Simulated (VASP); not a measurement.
# Te2Pt in VASP: single point with PBE+D3(BJ)

Aim: the single point of Te2Pt with PBE+D3(BJ).

Everything below comes from runs of VASP 6.6.1. Logs are shortened: lines on timing, memory, paths and dates and some standing lists are left out, and cuts for length are marked.

### 1 The cell of the first run

The cell holds a slab with vacuum, 3 atoms: a = 4.009 Å, b = 4.009 Å, c = 27.730 Å, α = 90.00°, β = 90.00°, γ = 120.00°.

### 2 Single point, PBE+D3(BJ)

Contents of INCAR:

```
SYSTEM = Te2Pt
  PREC = Accurate
  ENCUT = 400
  EDIFF = 1E-6
  ISMEAR = 0
  SIGMA = 0.04
  LREAL = .False.
  LASPH = .True.
  NELM = 120
  ALGO = Normal
  ISIF = 2
  LWAVE = .False.
  LCHARG = .False.
  LDIPOL = .True.
  IDIPOL = 3
  DIPOL = 0.5 0.5 0.306
  GGA = PE
  IVDW = 12
  NBANDS = 18
  GGA_COMPAT = .False.
  NELMDL = -8
```

Contents of KPOINTS:

```
regular mesh
0
Gamma
  12 12 1
  0 0 0
```

Contents of POSCAR:

```
Te2Pt
1.0
    4.0090413694      0.0000000000      0.0000000000
   -2.0045206847      3.4719316707      0.0000000000
    0.0000000000      0.0000000000     27.7300000000
Te Pt
2 1
Direct
    0.3333333333      0.6666666667      0.2561494328
    0.6666666667      0.3333333333      0.3561598408
    0.0000000000      0.0000000000      0.3062402301
```

Potentials or basis: VASP PAW PBE potentials, release 64 (Te, Pt).

On the command line:

```
> cat potpaw_PBE.64/Te/POTCAR potpaw_PBE.64/Pt/POTCAR > POTCAR
> mpirun -np 1 vasp_std > vasp.out
```

OUTCAR:

```text
SYSTEM = Te2Pt
   PREC = Accurate
   ENCUT = 400
   EDIFF = 1E-6
   ISMEAR = 0
   LREAL = .False.
   LASPH = .True.
   NELM = 120
   ISIF = 2
   GGA = PE
   IVDW = 12
   NELMDL = -8
 IVDW          = 12

 ion  position               nearest neighbor table
   1  0.333  0.667  0.256-   3 2.70   3 2.70   3 2.70   2 3.61   2 3.61   2 3.61
   2  0.667  0.333  0.356-   3 2.70   3 2.70   3 2.70   1 3.61   1 3.61   1 3.61
   3  0.000  0.000  0.306-   2 2.70   2 2.70   2 2.70   1 2.70   1 2.70   1 2.70

  LATTYP: Found a hexagonal cell.
 ALAT       =     4.0090413694
 C/A-ratio  =     6.9168655159

  Lattice vectors:

 A1 = (   4.0090413694,   0.0000000000,   0.0000000000)
 A2 = (  -2.0045206847,   3.4719316707,   0.0000000000)
 A3 = (   0.0000000000,   0.0000000000,  27.7300000000)

Analysis of symmetry for initial positions (statically):
=====================================================================
 Subroutine PRICEL returns:
 Original cell was already a primitive cell.

 Routine SETGRP: Setting up the symmetry group for a
 hexagonal supercell.

 Subroutine GETGRP returns: Found  6 space group operations
 (whereof  6 operations were pure point group operations)
 out of a pool of 24 trial point group operations.

The static configuration has the point symmetry C_3v.

Analysis of symmetry for dynamics (positions and initial velocities):
=====================================================================
 Subroutine PRICEL returns:
 Original cell was already a primitive cell.

 Routine SETGRP: Setting up the symmetry group for a
 hexagonal supercell.

 Subroutine GETGRP returns: Found  6 space group operations
 (whereof  6 operations were pure point group operations)
 out of a pool of 24 trial point group operations.

The dynamic configuration has the point symmetry C_3v.

 Subroutine INISYM returns: Found  6 space group operations
 (whereof  6 operations are pure point group operations),
 and found     1 'primitive' translations

----------------------------------------------------------------------------------------

                                     Primitive cell

  volume of cell :     385.9771

  direct lattice vectors                    reciprocal lattice vectors
     4.009041369  0.000000000  0.000000000     0.249436189  0.144012051  0.000000000
    -2.004520685  3.471931671  0.000000000     0.000000000  0.288024102  0.000000000
     0.000000000  0.000000000 27.730000000     0.000000000  0.000000000  0.036062027
[... 86 lines left out ...]
   ISIF   =      2    stress and relaxation
   ISYM   =      2    0-nonsym 1-usesym 2-fastsym
   POTIM  = 0.5000    time-step for ionic-motion
   TEBEG  =    0.0;   TEEND  =   0.0 temperature during run
   PSTRESS=    0.0 pullay stress
   NELECT =      22.0000    total number of electrons
   NUPDOWN=      -1.0000    fix difference up-down
   EMIN   =  10.00;   EMAX   =-10.00  energy-range for DOS
   EFERMI =   0.00;   METHOD = LEGACY
   ISMEAR =     0;   SIGMA  =   0.04  broadening in eV -4-tet -1-fermi 0-gaus
   EFERMI_NEDOS =   21; number of points for ismear=-14 and -15
   IALGO  =     38    algorithm
   IMIX   =      4    mixing-type and parameters
     AMIX     =   0.40;   BMIX     =  1.00
     AMIX_MAG =   1.60;   BMIX_MAG =  1.00
  volume/ion in A,a.u.               =     128.66       868.23
  Fermi-wavevector in a.u.,A,eV,Ry     =   0.630031  1.190586  5.400682  0.396939
  Thomas-Fermi vector in A             =   1.692524
   LORBIT       =      0    0 simple, 1 ext, 2 COOP (PROOUT), +10 PAW based schemes
   GGA     = PE    functional components
   LHFCALC =     F    Hartree Fock is set to
   AEXX    =    0.0000 exact exchange contribution
   IVDW    =    12    specifies the selected vdW correction
   LEPSILON=     F    determine dielectric tensor
   LRPA    =     F    only Hartree local field effects (RPA)
 non-spin polarized calculation
 Gauss-broadening in eV      SIGMA  =   0.04
  energy-cutoff  :      400.00
  volume of cell :      385.98
 maximum number of plane-waves:      7099
 NGX is ok and might be reduce to    28
   NGX = 13   NGY = 13   NGZ = 91

 dipolmoment           0.000000      0.000000     -0.000064 electrons x Angstroem

 number of electron      22.0000004 magnetization

 dipolmoment           0.000000      0.000000      0.000145 electrons x Angstroem

 Free energy of the ion-electron system (eV)
  ---------------------------------------------------
  ext. energy  EPLUGINS =         0.00000000
  ---------------------------------------------------
  free energy    TOTEN  =       -13.48619520 eV

  energy without entropy =      -13.48619520  energy(sigma->0) =      -13.48619520

 E-fermi :  -2.0912     XC(G=0):  -2.5528

 val. band max:       -2.2981855406   @ k =   0.0000   0.0000   0.0000
 cond. band min:      -1.5193091608   @ k =   0.2500   0.2500   0.0000
 fundamental gap:      0.7788763797
 Fermi energy:        -2.0911885418

 k-point     1 :       0.0000    0.0000    0.0000
  band No.  band energies     occupation
      1     -15.1518      2.00000
      2     -13.1516      2.00000
      3      -7.3806      2.00000
      4      -7.3806      2.00000
      5      -7.3715      2.00000
      6      -5.6265      2.00000
[... 376 lines left out ...]
      5      -7.2583      2.00000
      6      -5.9700      2.00000
[... 10 lines left out ...]
     17       4.9002      0.00000
     18       5.1142      0.00000

------------------------ aborting loop because EDIFF is reached ----------------------------------------

 vacuum level on the upper side and lower side of the slab       (xc-potential included)        -0.005        -0.007

 Edisp (eV)   -1.02148

 E8    (eV) :    -0.4990

  FORCE on cell =-STRESS in cart. coord.  units (eV):
  Direction    XX          YY          ZZ          XY          YZ          ZX
  --------------------------------------------------------------------------------------
  -------------------------------------------------------------------------------------
  Total      -0.68457    -0.68457     0.01497    -0.00000     0.00000     0.00000
  in kB      -2.84163    -2.84163     0.06215    -0.00000     0.00000     0.00000
  external pressure =       -1.87 kB  Pullay stress =        0.00 kB

 VOLUME and BASIS-vectors are now :
 -----------------------------------------------------------------------------
  energy-cutoff  :      400.00
  volume of cell :      385.98
      direct lattice vectors                 reciprocal lattice vectors
     4.009041369  0.000000000  0.000000000     0.249436189  0.144012051  0.000000000
    -2.004520685  3.471931671  0.000000000     0.000000000  0.288024102  0.000000000
     0.000000000  0.000000000 27.730000000     0.000000000  0.000000000  0.036062027

 POSITION                                       TOTAL-FORCE (eV/Angst)
 -----------------------------------------------------------------------------------
     -0.00000      2.31462      7.10302        -0.000000      0.000000      0.001589
      2.00452      1.15731      9.87631         0.000000     -0.000000      0.028879
      0.00000      0.00000      8.49204        -0.000000      0.000000     -0.030468
 -----------------------------------------------------------------------------------
    total drift:                               -0.000000      0.000000     -0.000177

  FREE ENERGIE OF THE ION-ELECTRON SYSTEM (eV)
  ---------------------------------------------------
  free  energy   TOTEN  =       -14.5076776412 eV

  energy  without entropy=      -14.5076776412  energy(sigma->0) =      -14.50767764

 vacuum level on the upper side and lower side of the slab         2.461         2.459
```

OSZICAR:

```text
N       E                     dE             d eps       ncg     rms          rms(c)
DAV:   1     0.148100402498E+03    0.14810E+03   -0.56938E+03   684   0.685E+02
DAV:   2     0.294316063038E+01   -0.14516E+03   -0.13729E+03  1076   0.134E+02
DAV:   3    -0.136674344873E+02   -0.16611E+02   -0.16476E+02   854   0.559E+01
[... 18 lines left out ...]
DAV:  22    -0.134861804528E+02   -0.58459E-05   -0.25318E-07   734   0.297E-03    0.572E-03
DAV:  23    -0.134861894941E+02   -0.90414E-05   -0.22476E-07   692   0.146E-03    0.253E-03
DAV:  24    -0.134861917100E+02   -0.22159E-05   -0.55619E-08   732   0.100E-03    0.202E-03
DAV:  25    -0.134861946463E+02   -0.29363E-05   -0.11118E-07   680   0.230E-03    0.752E-04
DAV:  26    -0.134861951996E+02   -0.55323E-06   -0.74968E-09   760   0.507E-04
   1 F= -.14507678E+02 E0= -.14507678E+02  d E =-.734195E-15
```

stdout:

```text
POSCAR found type information on POSCAR TePt
 POSCAR found :  2 types and       3 ions
 scaLAPACK will be used
 LDA part: xc-table for (Slater+PW92), standard interpolation
 POSCAR, INCAR and KPOINTS ok, starting setup
 FFT: planning ... GRIDC
 FFT: planning ... GRID_SOFT
 FFT: planning ... GRID
 WAVECAR not read
 entering main loop
```

Wall time 3.6 min (1 thread of Intel Xeon (Emerald Rapids), shared host); peak memory 0.43 GiB.

What came out:

* Free energy: -14.5077 eV
* Largest force: 0.030 eV/Å
* Band gap on the k mesh: 0.78 eV (least direct gap 1.19 eV)
* Dispersion energy per atom: -0.340 eV

Forces in eV/Å, atoms in the order of the input:
```
Te   0.000  0.000  0.002
Te   0.000  0.000  0.029
Pt   0.000  0.000 -0.030
```

Caveat: spin-orbit coupling is left out, which moves the levels of the heavy elements.
